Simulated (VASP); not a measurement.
# HfN (Fm-3m) in VASP: single point with PBE

Aim: the single point of HfN with PBE.

All numbers are computed with VASP 6.6.1; they aren't measurements. Logs are shortened: lines on timing, memory, paths and dates and some standing lists are left out, and cuts for length are marked.

**1. The cell of the first run**

The structure is cubic, space group Fm-3m (No. 225). The conventional cell has a = 4.550 Å, b = 4.550 Å, c = 4.550 Å, α = 90.00°, β = 90.00°, γ = 90.00°. Within 3.0 Å of Hf (site symmetry m-3m) lie 6 N at 2.27 Å. N (site symmetry m-3m) has 6 Hf at 2.27 Å within 3.0 Å.

**2. Single point, PBE**

The input, INCAR:

```
SYSTEM = HfN
ALGO = Normal
EDIFF = 1E-6
ENCUT = 600
GGA = PE
GGA_COMPAT = .FALSE.
ISIF = 2
ISMEAR = 0
LASPH = .TRUE.
LCHARG = .FALSE.
LREAL = .FALSE.
LWAVE = .FALSE.
NBANDS = 14
NELM = 120
PREC = Accurate
SIGMA = 0.1
```

The input, KPOINTS:

```
k-points
0
G
  8 8 8
  0 0 0
```

The input, POSCAR:

```
HfN
1.0
    0.0000000000      2.2749329742      2.2749329742
    2.2749329742      0.0000000000      2.2749329742
    2.2749329742      2.2749329742      0.0000000000
Hf N
1 1
Direct
    0.0000000000      0.0000000000      0.0000000000
    0.5000000000      0.5000000000      0.5000000000
```

Potentials or basis: VASP PAW PBE potentials, release 64 (Hf_pv, N).

On the command line:

```sh
> cat potpaw_PBE.64/Hf_pv/POTCAR potpaw_PBE.64/N/POTCAR > POTCAR
> mpirun -np 1 vasp_std > vasp.out
```

OUTCAR:

```text
SYSTEM = HfN
   EDIFF = 1E-6
   ENCUT = 600
   GGA = PE
   ISIF = 2
   ISMEAR = 0
   LASPH = .TRUE.
   LREAL = .FALSE.
   NELM = 120
   PREC = Accurate

 ion  position               nearest neighbor table
   1  0.000  0.000  0.000-   2 2.27   2 2.27   2 2.27   2 2.27   2 2.27   2 2.27
   2  0.500  0.500  0.500-   1 2.27   1 2.27   1 2.27   1 2.27   1 2.27   1 2.27

  LATTYP: Found a face centered cubic cell.
 ALAT       =     4.5498659484

  Lattice vectors:

 A1 = (   0.0000000000,   2.2749329742,   2.2749329742)
 A2 = (   2.2749329742,   0.0000000000,   2.2749329742)
 A3 = (   2.2749329742,   2.2749329742,   0.0000000000)

Analysis of symmetry for initial positions (statically):
=====================================================================
 Subroutine PRICEL returns:
 Original cell was already a primitive cell.

 Routine SETGRP: Setting up the symmetry group for a
 face centered cubic supercell.

 Subroutine GETGRP returns: Found 48 space group operations
 (whereof 48 operations were pure point group operations)
 out of a pool of 48 trial point group operations.

The static configuration has the point symmetry O_h .

Analysis of symmetry for dynamics (positions and initial velocities):
=====================================================================
 Subroutine PRICEL returns:
 Original cell was already a primitive cell.

 Routine SETGRP: Setting up the symmetry group for a
 face centered cubic supercell.

 Subroutine GETGRP returns: Found 48 space group operations
 (whereof 48 operations were pure point group operations)
 out of a pool of 48 trial point group operations.

The dynamic configuration has the point symmetry O_h .

 Subroutine INISYM returns: Found 48 space group operations
 (whereof 48 operations are pure point group operations),
 and found     1 'primitive' translations

----------------------------------------------------------------------------------------

                                     Primitive cell

  volume of cell :      23.5470

  direct lattice vectors                    reciprocal lattice vectors
     0.000000000  2.274932974  2.274932974    -0.219786695  0.219786695  0.219786695
     2.274932974  0.000000000  2.274932974     0.219786695 -0.219786695  0.219786695
     2.274932974  2.274932974  0.000000000     0.219786695  0.219786695 -0.219786695

  length of vectors
     3.217241066  3.217241066  3.217241066     0.380681723  0.380681723  0.380681723

  position of ions in fractional coordinates (direct lattice)
     0.000000000  0.000000000  0.000000000
     0.500000000  0.500000000  0.500000000

  ion indices of the primitive-cell ions
   primitive index   ion index
                 1           1
                 2           2

----------------------------------------------------------------------------------------

 KPOINTS: k-points

Automatic generation of k-mesh.
 Grid dimensions read from file:
 generate k-points for:    8    8    8

 Generating k-lattice:

  Cartesian coordinates                     Fractional coordinates (reciprocal lattice)
    -0.027473337  0.027473337  0.027473337     0.125000000  0.000000000  0.000000000
     0.027473337 -0.027473337  0.027473337     0.000000000  0.125000000  0.000000000
     0.027473337  0.027473337 -0.027473337     0.000000000  0.000000000  0.125000000

  Length of vectors
     0.047585215  0.047585215  0.047585215

  Shift w.r.t. Gamma in fractional coordinates (k-lattice)
     0.000000000  0.000000000  0.000000000

 Subroutine IBZKPT returns following result:
 ===========================================

 Found     29 irreducible k-points:

 Following reciprocal coordinates:
            Coordinates               Weight
  0.000000  0.000000  0.000000      1.000000
  0.125000  0.000000  0.000000      8.000000
  0.250000  0.000000  0.000000      8.000000
  0.375000  0.000000  0.000000      8.000000
  0.500000  0.000000  0.000000      4.000000
  0.125000  0.125000  0.000000      6.000000
[... 16 lines left out ...]
  0.500000  0.250000  0.125000     48.000000
 -0.375000  0.250000  0.125000     24.000000
 [... further k-points ...]
   k-points           NKPTS =     29   k-points in BZ     NKDIM =     29   number of bands    NBANDS=     14
   number of dos      NEDOS =    301   number of ions     NIONS =      2
   total plane-waves  NPLWV =  21952
   dimension x,y,z NGX =    28 NGY =   28 NGZ =   28
   dimension x,y,z NGXF=    56 NGYF=   56 NGZF=   56
   ions per type =               1   1
   NGX,Y,Z   is equivalent  to a cutoff of  14.47, 14.47, 14.47 a.u.
   NGXF,Y,Z  is equivalent  to a cutoff of  28.94, 28.94, 28.94 a.u.
 SYSTEM =  HfN
   PREC   = accura    normal or accurate (medium, high low for compatibility)
   ISTART =      0    job   : 0-new  1-cont  2-samecut
   ICHARG =      2    charge: 1-file 2-atom 10-const
   ISPIN  =      1    spin polarized calculation?
   LNONCOLLINEAR =      F non collinear calculations
   LSORBIT =      F    spin-orbit coupling
   LASPH  =      T    aspherical Exc in radial PAW
   ENCUT  =  600.0 eV  44.10 Ry    6.64 a.u.   6.43  6.43  6.43*2*pi/ulx,y,z
   NELM   =    120;   NELMIN=  2; NELMDL= -5     # of ELM steps
   EDIFF  = 0.1E-05   stopping-criterion for ELM
   LREAL  =      F    real-space projection
   EDIFFG = 0.1E-04   stopping-criterion for IOM
   NSW    =      0    number of steps for IOM
   IBRION =     -1    ionic relax: 0-MD 1-quasi-New 2-CG
   NFREE  =      0    steps in history (QN), initial steepest desc. (CG)
   ISIF   =      2    stress and relaxation
   ISYM   =      2    0-nonsym 1-usesym 2-fastsym
   POTIM  = 0.5000    time-step for ionic-motion
   TEBEG  =    0.0;   TEEND  =   0.0 temperature during run
   PSTRESS=    0.0 pullay stress
   NELECT =      15.0000    total number of electrons
   NUPDOWN=      -1.0000    fix difference up-down
   EMIN   =  10.00;   EMAX   =-10.00  energy-range for DOS
   EFERMI =   0.00;   METHOD = LEGACY
   ISMEAR =     0;   SIGMA  =   0.10  broadening in eV -4-tet -1-fermi 0-gaus
   EFERMI_NEDOS =   21; number of points for ismear=-14 and -15
   IALGO  =     38    algorithm
   IMIX   =      4    mixing-type and parameters
     AMIX     =   0.40;   BMIX     =  1.00
     AMIX_MAG =   1.60;   BMIX_MAG =  1.00
  volume/ion in A,a.u.               =      11.77        79.45
  Fermi-wavevector in a.u.,A,eV,Ry     =   1.408618  2.661903 26.996753  1.984205
  Thomas-Fermi vector in A             =   2.530758
   LORBIT       =      0    0 simple, 1 ext, 2 COOP (PROOUT), +10 PAW based schemes
   GGA     = PE    functional components
   LHFCALC =     F    Hartree Fock is set to
   AEXX    =    0.0000 exact exchange contribution
   IVDW    =     0    specifies the selected vdW correction
   LEPSILON=     F    determine dielectric tensor
   LRPA    =     F    only Hartree local field effects (RPA)
 non-spin polarized calculation
 Gauss-broadening in eV      SIGMA  =   0.10
  energy-cutoff  :      600.00
  volume of cell :       23.55
 maximum number of plane-waves:       817
 NGX is ok and might be reduce to    28

 number of electron      15.0000000 magnetization

 Free energy of the ion-electron system (eV)
  ---------------------------------------------------
  ext. energy  EPLUGINS =         0.00000000
  ---------------------------------------------------
  free energy    TOTEN  =       -21.74476881 eV

  energy without entropy =      -21.74076433  energy(sigma->0) =      -21.74276657

 E-fermi :   8.1889     XC(G=0): -12.6226

 val. band max:        8.1485026063   @ k =   0.1250   0.0000   0.0000
 cond. band min:       8.1996016051   @ k =   0.3750   0.1250   0.0000
 fundamental gap:      0.0510989988
 Fermi energy:         8.1889076964

 k-point     1 :       0.0000    0.0000    0.0000
  band No.  band energies     occupation
      1     -23.0483      2.00000
      2     -23.0483      2.00000
      3     -23.0483      2.00000
      4      -9.1800      2.00000
      5       5.2055      2.00000
      6       5.2055      2.00000
      7       5.2055      2.00000
      8       7.8589      2.00000
      9       7.8589      2.00000
     10       7.8589      2.00000
     11       9.7983      0.00000
     12      10.1106      0.00000
     13      10.1106      0.00000
     14      17.7075      0.00000

 k-point     2 :       0.1250    0.0000    0.0000
  band No.  band energies     occupation
      1     -23.1885      2.00000
      2     -23.0603      2.00000
      3     -23.0603      2.00000
      4      -8.8457      2.00000
      5       3.8982      2.00000
      6       4.4460      2.00000
      7       4.4460      2.00000
      8       8.1485      1.43228
      9       8.3362      0.03725
     10       8.3362      0.03725
     11      10.8441      0.00000
     12      11.1778      0.00000
     13      11.1778      0.00000
     14      18.8383      0.00000

 k-point     3 :       0.2500    0.0000    0.0000
  band No.  band energies     occupation
      1     -23.5101      2.00000
      2     -23.0891      2.00000
      3     -23.0891      2.00000
      4      -7.9980      2.00000
      5       1.8212      2.00000
      6       3.2568      2.00000
      7       3.2568      2.00000
      8       8.7369      0.00000
      9       9.5000      0.00000
     10       9.5000      0.00000
     11      12.6609      0.00000
     12      13.3739      0.00000
     13      13.3739      0.00000
     14      20.2973      0.00000
[... 324 lines left out ...]
 k-point    23 :       0.5000    0.2500    0.1250
  band No.  band energies     occupation
      1     -23.7234      2.00000
      2     -23.3280      2.00000
      3     -23.1782      2.00000
      4      -7.2561      2.00000
      5       0.7510      2.00000
      6       2.5497      2.00000
      7       2.9581      2.00000
      8       8.4375      0.00044
      9      11.5921      0.00000
     10      11.8490      0.00000
     11      13.0044      0.00000
     12      15.2205      0.00000
     13      17.0908      0.00000
     14      19.1277      0.00000

 k-point    24 :      -0.3750    0.2500    0.1250
  band No.  band energies     occupation
      1     -23.7898      2.00000
      2     -23.3495      2.00000
      3     -23.2042      2.00000
      4      -7.0673      2.00000
      5       0.5630      2.00000
      6       2.5010      2.00000
      7       2.5881      2.00000
      8       9.7935      0.00000
      9      10.2062      0.00000
     10      12.4322      0.00000
     11      14.3351      0.00000
     12      15.7404      0.00000
     13      17.3595      0.00000
     14      18.5999      0.00000

 [... further k-points ...]

------------------------ aborting loop because EDIFF is reached ----------------------------------------

  FORCE on cell =-STRESS in cart. coord.  units (eV):
  Direction    XX          YY          ZZ          XY          YZ          ZX
  --------------------------------------------------------------------------------------
  -------------------------------------------------------------------------------------
  Total       -0.3792988     -0.3792988     -0.3792988      0.0000000      0.0000000      0.0000000
  in kB      -25.8081119    -25.8081119    -25.8081119      0.0000000      0.0000000      0.0000000
  external PRESSURE =     -25.8081119 kB  Pullay stress =       0.0000000 kB

 VOLUME and BASIS-vectors are now :
 -----------------------------------------------------------------------------
  energy-cutoff  :      600.00
  volume of cell :       23.55
      direct lattice vectors                 reciprocal lattice vectors
     0.000000000  2.274932974  2.274932974    -0.219786695  0.219786695  0.219786695
     2.274932974  0.000000000  2.274932974     0.219786695 -0.219786695  0.219786695
     2.274932974  2.274932974  0.000000000     0.219786695  0.219786695 -0.219786695

 POSITION                                       TOTAL-FORCE (eV/Angst)
 -----------------------------------------------------------------------------------
      0.00000      0.00000      0.00000         0.000000     -0.000000     -0.000000
      2.27493      2.27493      2.27493        -0.000000      0.000000      0.000000
 -----------------------------------------------------------------------------------
    total drift:                                0.000000      0.000000      0.000000

  FREE ENERGIE OF THE ION-ELECTRON SYSTEM (eV)
  ---------------------------------------------------
  free  energy   TOTEN  =       -21.7447688080 eV

  energy  without entropy=      -21.7407643290  energy(sigma->0) =      -21.74276657
```

Run time: 26 s. Hardware: 1 thread of Intel Xeon 8481C, shared host; peak memory 0.17 GiB.

What came out:

```yaml
Free_energy: -21.7448 eV
Pressure: -2.6 GPa
Band_gap_on_the_k_mesh: zero (an odd number of electrons rules out a gap without spin polarisation)
```

Levels at points of the mesh, in eV from the Fermi level:
| k point | band 5 | band 6 | band 7 | band 8 | band 9 | band 10 | band 11 | band 12 |
| --- | --- | --- | --- | --- | --- | --- | --- | --- |
| (0.00, 0.00, 0.00) | -2.98 | -2.98 | -2.98 | -0.33 | -0.33 | -0.33 | 1.61 | 1.92 |
| (0.50, 0.00, 0.00) | -8.75 | -6.06 | -6.06 | 3.19 | 3.60 | 3.60 | 4.32 | 8.59 |
| (0.50, 0.50, 0.00) | -5.40 | -3.71 | -3.66 | -3.66 | 3.99 | 5.35 | 5.36 | 5.36 |

Caveat: spin-orbit coupling is left out, which moves the levels of the heavy elements; an odd number of electrons without spin polarisation forces a metal; a magnetic or distorted state may lie lower.

The gap in the log of VASP goes by the Fermi energy; the results here count the filled bands.